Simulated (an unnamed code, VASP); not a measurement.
**BaO: VASP beside the unnamed code**

```
Ba O
1.0
     0.00000    2.71283    2.71283
     2.71283    0.00000    2.71283
     2.71283    2.71283    0.00000
Ba O
1 1
Direct
  0.00000 0.00000 0.00000
  0.50000 0.50000 0.50000
```

Change from the starting cell: volume scaled by 0.96, crystal datasets.

Alike in both runs: task electric field gradients; functional LDA; k mesh 8 × 8 × 8; occupations fermi-dirac, width 0.02 eV; no spin polarisation.

```csv
,VASP,unnamed code
version,VASP 6.6.1,unnamed code
potentials or method,"VASP PAW LDA potentials, release 64 (Ba_sv, O), cutoff 520 eV","all-electron PAW with datasets made for the crystal, scalar-relativistic"
```

The unnamed code gave:

| Item | Value |
| --- | --- |
| gap on the k mesh at the Fermi level (eV) | 1.66 |
| pressure (GPa) | 0.4 |

**Question.** Which values does VASP return?

**Answer.** gap on the k mesh at the Fermi level (eV): 1.58; pressure (GPa): 2.7.

LDA's correlation is that of Perdew and Zunger in VASP and of Perdew and Wang (1992) in the unnamed code. The unnamed code ran all-electron here, and VASP with PAW potentials.

Neither program's run includes spin-orbit coupling.

Cost of the runs:

|  | VASP | unnamed code |
| --- | --- | --- |
| wall time | not given | 4.3 s |
| run on | 1 core | 1 thread |
| processor | Intel Xeon 8259CL | Intel Xeon Platinum 8488C (Sapphire Rapids) |
| launch command | `mpirun -np 1 vasp_std > vasp.out` | `dft run input.yaml --threads 1 --pin off --max-ram 3072MiB --backend cpu --events-out ev --progress --plain --runs-dir out` |

Each time is that of a single run on a host shared with other jobs, which can slow it. A time includes anything else that the run computed. The unnamed code was a development build. These times show the scale of the cost.
